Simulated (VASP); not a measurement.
Cu3O2, 5 atoms in the cell. Symmetry: P-6m2, No. 187, hexagonal system. The conventional cell has a = 3.633 Å, b = 3.633 Å, c = 4.506 Å, α = 90.00°, β = 90.00°, γ = 120.00°. Cu (site symmetry 3m) has 5 Cu at 2.18 to 2.40 Å and 6 O at 2.36 to 2.40 Å within 2.9 Å. Within 2.8 Å of Cu (site symmetry -6m2) lie 5 O at 2.10 to 2.25 Å and 6 Cu at 2.40 Å. O (site symmetry -6m2) has 8 Cu at 2.25 to 2.36 Å and 6 O at 3.08 Å within 3.1 Å. O (site symmetry -6m2) has 9 Cu at 2.10 to 2.40 Å within 2.8 Å. The cell was generated, and may not be a known phase.

```yaml
Program: VASP 6.6.1
Task: relaxation of cell and atoms
Functional: PBE
Potentials_or_basis: VASP PAW PBE potentials, release 64 (Cu, O)
Cutoff: 600 eV
k_mesh: 6 × 6 × 4
Occupations: gaussian, width 0.1 eV
Spin: collinear spin
Starting_moments: "[1.0, 1.0, 1.0, 0.0, 0.0] μB"
Dipole_correction: no
Further_INCAR_settings: ALGO = Normal; EDIFF = 1e-06; IBRION = 2; EDIFFG = -0.04; NSW = 90; ISIF = 3
```

Potentials or basis: VASP PAW PBE potentials, release 64 (Cu, O).

The run is started by

```bash
$ cat potpaw_PBE.64/Cu/POTCAR potpaw_PBE.64/O/POTCAR > POTCAR
$ mpirun -np 1 vasp_std > vasp.out
```

Hardware: 1 thread of Intel(R) Xeon(R) 6975P-C (Granite Rapids) (shared host).

How long does it take, and how much memory?

Wall time 26 min on 1 thread of Intel(R) Xeon(R) 6975P-C (Granite Rapids), on a shared host, peak memory 0.24 GiB. Counts: scf iterations 186, k points 21, ion steps 18.
